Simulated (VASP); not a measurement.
Mg2Si: electric field gradients with PBE

The system is Mg2Si.

```
Mg Si
1.0
     0.00000    3.25766    3.25766
     3.25766    0.00000    3.25766
     3.25766    3.25766    0.00000
Mg Si
2 1
Direct
  0.25000 0.25000 0.25000
  0.75000 0.75000 0.75000
  0.00000 0.00000 0.00000
```

- Program: VASP 6.6.1
- Task: electric field gradients
- Functional: PBE
- Potentials or basis: VASP PAW PBE potentials, release 64 (Mg, Si)
- Cutoff: 520 eV
- k mesh: 9 × 9 × 9
- Occupations: fermi-dirac, width 0.05 eV
- Spin: no spin polarisation
- Dipole correction: no
- Further INCAR settings: ALGO = Normal; EDIFF = 1e-08; NBANDS = 11

```json
{"Pressure": "-3.4 GPa", "Band gap on the k mesh": "0.34 eV (least direct gap 1.43 eV)", "Largest electric field gradient by atom": "under 0.05 V/Å² on every atom"}
```

Levels at points of the mesh, in eV from the valence-band top:
```csv
k point,band 2,band 3,band 4,band 5,band 6,band 7
"(0.00, 0.00, 0.00)",0.00,0.00,0.00,1.43,2.47,2.47
```

Wall time 22 s on 1 thread of Intel(R) Xeon(R) Platinum 8375C CPU @ 2.90GHz (Ice Lake), on a shared host, peak memory 0.2 GiB.

Caveat: the cell stands under tension; semilocal functionals underestimate gaps, and a narrow one can read as zero; an odd mesh through Γ misses points on the zone boundary, where band edges can lie.
